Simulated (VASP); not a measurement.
# Be2Se (P-1) in VASP: notebook

Be2Se is run at these levels: PBE; tasks: single point, relaxation of cell and atoms.

All numbers are computed with VASP 6.6.1; they aren't measurements. Logs are shortened: lines on timing, memory, paths and dates and some standing lists are left out, and cuts for length are marked.

### 1 The cell of the first run

The typed cell holds 6 atoms: a = 3.589 Å, b = 4.920 Å, c = 5.817 Å, α = 65.39°, β = 75.58°, γ = 74.00°.

### 2 Single point, PBE

INCAR

```
  PREC = Accurate
  ENCUT = 520
  EDIFF = 1E-6
  ISMEAR = 0
  SIGMA = 0.1
  LREAL = F
  LASPH = T
  NELM = 80
  ALGO = Normal
  ISIF = 2
  LWAVE = F
  LCHARG = F
  GGA = PE
  NBANDS = 19
```

KPOINTS

```
regular mesh
0
Gamma
  6 4 4
```

POSCAR

```
Be2Se
1.0
    3.5890647376      0.0000000000      0.0000000000
    1.3562780378      4.7292949374      0.0000000000
    1.4481770175      2.1046879184      5.2262245930
Be Se
4 2
Direct
    0.2371936428      0.1527756060      0.7809014279
    0.8136753203      0.3694315441      0.4943440345
    0.7628063572      0.8472243940      0.2190985721
    0.1863246797      0.6305684559      0.5056559655
    0.1572538933      0.1438023908      0.1913742218
    0.8427461067      0.8561976092      0.8086257782
```

Potentials or basis: VASP PAW PBE potentials, release 64 (Be, Se).

Run with:

```sh
$ cat potpaw_PBE.64/Be/POTCAR potpaw_PBE.64/Se/POTCAR > POTCAR
$ mpirun -np 1 vasp_std > vasp.out
```

OUTCAR:

```text
PREC = Accurate
   ENCUT = 520
   EDIFF = 1E-6
   ISMEAR = 0
   LREAL = F
   LASPH = T
   NELM = 80
   ISIF = 2
   GGA = PE

 ion  position               nearest neighbor table
   1  0.237  0.153  0.781-   4 2.21   6 2.23   6 2.26   2 2.26   5 2.32
   2  0.814  0.369  0.494-   4 2.12   3 2.21   1 2.26   4 2.26   5 2.38   6 2.42
   3  0.763  0.847  0.219-   2 2.21   5 2.23   5 2.26   4 2.26   6 2.32
   4  0.186  0.631  0.506-   2 2.12   1 2.21   3 2.26   2 2.26   6 2.38   5 2.42
   5  0.157  0.144  0.191-   3 2.23   3 2.26   1 2.32   2 2.38   4 2.42
   6  0.843  0.856  0.809-   1 2.23   1 2.26   3 2.32   4 2.38   2 2.42

  LATTYP: Found a triclinic cell.
 ALAT       =     5.8172460326
 B/A-ratio  =     1.0054531528
 C/A-ratio  =     0.6169697340
 COS(alpha) =     0.0157119981
 COS(beta)  =     0.2489454648
 COS(gamma) =     0.6443086836

  Lattice vectors:

 A1 = (   1.4481770175,   2.1046879184,   5.2262245930)
 A2 = (   0.0918989797,  -2.6246070190,   5.2262245930)
 A3 = (   3.5890647376,   0.0000000000,   0.0000000000)

Analysis of symmetry for initial positions (statically):
=====================================================================
 Subroutine PRICEL returns:
 Original cell was already a primitive cell.

 Routine SETGRP: Setting up the symmetry group for a
 triclinic supercell.

 Subroutine GETGRP returns: Found  2 space group operations
 (whereof  2 operations were pure point group operations)
 out of a pool of  2 trial point group operations.

The static configuration has the point symmetry S_2 .

Analysis of symmetry for dynamics (positions and initial velocities):
=====================================================================
 Subroutine PRICEL returns:
 Original cell was already a primitive cell.

 Routine SETGRP: Setting up the symmetry group for a
 triclinic supercell.

 Subroutine GETGRP returns: Found  2 space group operations
 (whereof  2 operations were pure point group operations)
 out of a pool of  2 trial point group operations.

The dynamic configuration has the point symmetry S_2 .

 Subroutine INISYM returns: Found  2 space group operations
 (whereof  2 operations are pure point group operations),
 and found     1 'primitive' translations

----------------------------------------------------------------------------------------

                                     Primitive cell

[... 100 lines left out ...]
   EDIFFG = 0.1E-04   stopping-criterion for IOM
   NSW    =      0    number of steps for IOM
   IBRION =     -1    ionic relax: 0-MD 1-quasi-New 2-CG
   NFREE  =      0    steps in history (QN), initial steepest desc. (CG)
   ISIF   =      2    stress and relaxation
   ISYM   =      2    0-nonsym 1-usesym 2-fastsym
   POTIM  = 0.5000    time-step for ionic-motion
   TEBEG  =    0.0;   TEEND  =   0.0 temperature during run
   PSTRESS=    0.0 pullay stress
   NELECT =      20.0000    total number of electrons
   NUPDOWN=      -1.0000    fix difference up-down
   EMIN   =  10.00;   EMAX   =-10.00  energy-range for DOS
   EFERMI =   0.00;   METHOD = LEGACY
   ISMEAR =     0;   SIGMA  =   0.10  broadening in eV -4-tet -1-fermi 0-gaus
   EFERMI_NEDOS =   21; number of points for ismear=-14 and -15
   IALGO  =     38    algorithm
   IMIX   =      4    mixing-type and parameters
     AMIX     =   0.40;   BMIX     =  1.00
     AMIX_MAG =   1.60;   BMIX_MAG =  1.00
  volume/ion in A,a.u.               =      14.78        99.77
  Fermi-wavevector in a.u.,A,eV,Ry     =   0.996390  1.882905 13.507783  0.992794
  Thomas-Fermi vector in A             =   2.128476
   LORBIT       =      0    0 simple, 1 ext, 2 COOP (PROOUT), +10 PAW based schemes
   GGA     = PE    functional components
   LHFCALC =     F    Hartree Fock is set to
   AEXX    =    0.0000 exact exchange contribution
   IVDW    =     0    specifies the selected vdW correction
   LEPSILON=     F    determine dielectric tensor
   LRPA    =     F    only Hartree local field effects (RPA)
 non-spin polarized calculation
 Gauss-broadening in eV      SIGMA  =   0.10
  energy-cutoff  :      520.00
  volume of cell :       88.71
 maximum number of plane-waves:      2408
   NGX = 13   NGY = 19   NGZ = 21

 number of electron      19.9999999 magnetization

 Free energy of the ion-electron system (eV)
  ---------------------------------------------------
  ext. energy  EPLUGINS =         0.00000000
  ---------------------------------------------------
  free energy    TOTEN  =       -22.56958729 eV

  energy without entropy =      -22.56472771  energy(sigma->0) =      -22.56715750

 E-fermi :   5.1511     XC(G=0):  -9.5129

 val. band max:        5.0939950676   @ k =   0.3333   0.2500  -0.0000
 cond. band min:       5.1803308025   @ k =  -0.3333   0.0000   0.2500
 fundamental gap:      0.0863357349
 Fermi energy:         5.1511084680

 k-point     1 :       0.0000    0.0000    0.0000
  band No.  band energies     occupation
      1     -10.5966      2.00000
      2      -8.7253      2.00000
      3      -2.3044      2.00000
      4      -0.3944      2.00000
      5      -0.2487      2.00000
      6       0.1900      2.00000
[... 505 lines left out ...]
      6       0.0052      2.00000
[... 11 lines left out ...]
     18      12.2915      0.00000
     19      12.6978      0.00000

 [... further k-points ...]

------------------------ aborting loop because EDIFF is reached ----------------------------------------

  FORCE on cell =-STRESS in cart. coord.  units (eV):
  Direction    XX          YY          ZZ          XY          YZ          ZX
  --------------------------------------------------------------------------------------
  -------------------------------------------------------------------------------------
  Total       -0.0026861      1.3250832     -0.6339753      0.0758956     -0.1051733      1.5386842
  in kB       -0.0485148     23.9324954    -11.4503081      1.3707600     -1.8995488     27.7903692
  external PRESSURE =       4.1445575 kB  Pullay stress =       0.0000000 kB

 VOLUME and BASIS-vectors are now :
 -----------------------------------------------------------------------------
  energy-cutoff  :      520.00
  volume of cell :       88.71
      direct lattice vectors                 reciprocal lattice vectors
     3.589064738  0.000000000  0.000000000     0.278624119 -0.079904463 -0.045027358
     1.356278038  4.729294937  0.000000000     0.000000000  0.211448009 -0.085153644
     1.448177017  2.104687918  5.226224593     0.000000000  0.000000000  0.191342714

 POSITION                                       TOTAL-FORCE (eV/Angst)
 -----------------------------------------------------------------------------------
      2.18939      2.36607      4.08117         0.365411      0.192832     -0.316974
      4.13728      2.78759      2.58355        -0.155997     -0.086319      0.150498
      4.20413      4.46791      1.14506        -0.365411     -0.192832      0.316974
      2.25624      4.04639      2.64267         0.155997      0.086319     -0.150498
      1.03657      1.08287      1.00016        -0.097756     -0.073466      0.079467
      5.35695      5.75112      4.22606         0.097756      0.073466     -0.079467
 -----------------------------------------------------------------------------------
    total drift:                               -0.000000      0.000000     -0.000000

  FREE ENERGIE OF THE ION-ELECTRON SYSTEM (eV)
  ---------------------------------------------------
  free  energy   TOTEN  =       -22.5695872886 eV

  energy  without entropy=      -22.5647277058  energy(sigma->0) =      -22.56715750
```

OSZICAR:

```text
N       E                     dE             d eps       ncg     rms          rms(c)
DAV:   1     0.572500527888E+02    0.57250E+02   -0.79374E+03  1976   0.882E+02
DAV:   2    -0.186823167519E+02   -0.75932E+02   -0.72200E+02  2575   0.152E+02
DAV:   3    -0.235432978323E+02   -0.48610E+01   -0.48149E+01  2738   0.395E+01
DAV:   4    -0.235908341800E+02   -0.47536E-01   -0.47482E-01  2567   0.419E+00
DAV:   5    -0.235911830352E+02   -0.34886E-03   -0.34873E-03  2638   0.387E-01    0.642E+00
DAV:   6    -0.227308739276E+02    0.86031E+00   -0.97566E-01  2278   0.538E+00    0.348E+00
DAV:   7    -0.225777834708E+02    0.15309E+00   -0.48878E-01  2500   0.337E+00    0.126E+00
DAV:   8    -0.225686914371E+02    0.90920E-02   -0.50477E-02  2362   0.120E+00    0.354E-01
DAV:   9    -0.225694781839E+02   -0.78675E-03   -0.38376E-03  2466   0.337E-01    0.893E-02
DAV:  10    -0.225695190138E+02   -0.40830E-04   -0.41948E-04  2315   0.992E-02    0.315E-02
DAV:  11    -0.225695767193E+02   -0.57705E-04   -0.76380E-05  2536   0.487E-02    0.129E-02
DAV:  12    -0.225695840672E+02   -0.73479E-05   -0.15810E-05  2392   0.210E-02    0.489E-03
DAV:  13    -0.225695871873E+02   -0.31202E-05   -0.56619E-06  2391   0.130E-02    0.141E-03
DAV:  14    -0.225695872886E+02   -0.10123E-06   -0.88766E-08  1401   0.172E-03
   1 F= -.22569587E+02 E0= -.22567157E+02  d E =-.485958E-02
```

Run time: 59 s. Hardware: 1 thread of AMD EPYC 9R45 (Zen 5), shared host; peak memory 0.22 GiB.

Results:

```
Free energy            : -22.5696 eV
Pressure               : 0.4 GPa
Largest force          : 0.521 eV/Å
Band gap on the k mesh : zero (bands 10 and 11 overlap by 1.59 eV)
```

Forces on the atoms (eV/Å):
```
Be   0.365  0.193 -0.317
Be  -0.156 -0.086  0.150
Be  -0.365 -0.193  0.317
Be   0.156  0.086 -0.150
Se  -0.098 -0.073  0.079
Se   0.098  0.073 -0.079
```

### 3 Relaxation of cell and atoms, PBE

INCAR

```
SYSTEM = Be2Se
PREC = Accurate ; ENCUT = 600
EDIFF = 1E-7 ; ISMEAR = 0
SIGMA = 0.1 ; LREAL = .False.
LASPH = .True. ; NELM = 60
ALGO = Normal ; ISIF = 3
LWAVE = .False. ; LCHARG = .False.
GGA = PE ; IBRION = 2
NSW = 90 ; EDIFFG = -0.04
```

KPOINTS

```
Automatic mesh
0
Gamma
  6 4 4
  0 0 0
```

POSCAR is that of step 2.

Potentials or basis: VASP PAW PBE potentials, release 64 (Be, Se).

Run with:

```sh
$ cat potpaw_PBE.64/Be/POTCAR potpaw_PBE.64/Se/POTCAR > POTCAR
$ mpirun -np 1 vasp_std > vasp.out
```

It took 5.4 min on 1 thread of AMD EPYC 9R45 (Zen 5), shared host; peak memory 0.26 GiB.

The run converged. Its results:

- Free energy: -22.7612 eV
- Relaxed volume: 15.00 Å³/atom
- Relaxed cell: a = 3.591 Å, b = 5.150 Å, c = 5.831 Å, α = 64.66°, β = 72.12°, γ = 70.16°
- Space group after relaxing (to 0.1 Å): P-1 (No. 2)
- Energy gained by relaxing: 31.9 meV/atom
- Ionic steps: 15
- Pressure after relaxing: 0.0 GPa
- Largest force after relaxing: 0.035 eV/Å
- Band gap on the k mesh: zero (bands 10 and 11 overlap by 1.63 eV)

Forces on the atoms (eV/Å):
```
Be  -0.011 -0.001  0.014
Be   0.005 -0.022  0.027
Be   0.011  0.001 -0.014
Be  -0.005  0.022 -0.027
Se  -0.026 -0.007  0.007
Se   0.026  0.007 -0.007
```

Stress tensor (GPa, compression positive):
```
-0.09  0.07 -0.03
 0.07 -0.07  0.07
-0.03  0.07  0.03
```

The path:
```
step  energy change (eV)  largest force (eV/Å)  pressure (GPa)  volume (Å³)
   1              0.0000                0.5207            0.41        88.71
   2             -0.0705                0.3525           -0.26        89.18
   3             -0.1034                0.3568           -0.95        89.73
   4             -0.1207                0.2011            0.31        88.46
   5             -0.1213                0.1983            0.61        88.17
   6             -0.1338                0.1886            0.36        88.57
   7             -0.1466                0.3231           -0.26        89.57
   8             -0.1553                0.2586           -0.25        89.66
   9             -0.1705                0.2253           -0.18        89.93
  10             -0.1717                0.2369           -0.15        90.02
  11             -0.1796                0.1725            0.02        89.90
  12             -0.1863                0.1370            0.40        89.65
  13             -0.1900                0.0436           -0.24        90.27
  14             -0.1900                0.0433           -0.27        90.29
  15             -0.1915                0.0353           -0.04        90.01
```

Final structure:
```
CELL_PARAMETERS angstrom
3.58764 0.14480 0.05930
1.55199 4.91072 -0.04534
1.62003 2.15364 5.17111
ATOMIC_POSITIONS crystal
Be 0.28268 0.16550 0.76245
Be 0.81709 0.36928 0.49491
Be 0.71732 0.83450 0.23755
Be 0.18291 0.63072 0.50509
Se 0.09565 0.13168 0.19301
Se 0.90435 0.86832 0.80699
```

Levels at points of the mesh, in eV from the Fermi level:
```
           k point  band 8  band 9  band 10  band 11  band 12  band 13
(0.00, 0.00, 0.00)   -3.40   -2.73     0.64     0.76     2.19     2.78
(0.50, 0.00, 0.00)   -3.64   -3.57    -2.89     1.39     2.25     2.83
(0.00, 0.50, 0.00)   -2.90   -1.85     0.20     1.65     1.93     2.19
(0.50, 0.50, 0.00)   -3.45   -3.25    -2.10     0.98     2.01     2.45
(0.00, 0.00, 0.50)   -3.22   -2.05    -1.75     0.29     1.25     1.62
(0.50, 0.00, 0.50)   -3.48   -3.15    -2.16     0.93     2.02     2.31
(0.00, 0.50, 0.50)   -2.19   -1.91     1.05     1.62     1.89     2.17
(0.50, 0.50, 0.50)   -3.71   -3.57    -2.86     1.55     2.33     2.86
```

The gap in the log of VASP goes by the Fermi energy; the results here count the filled bands.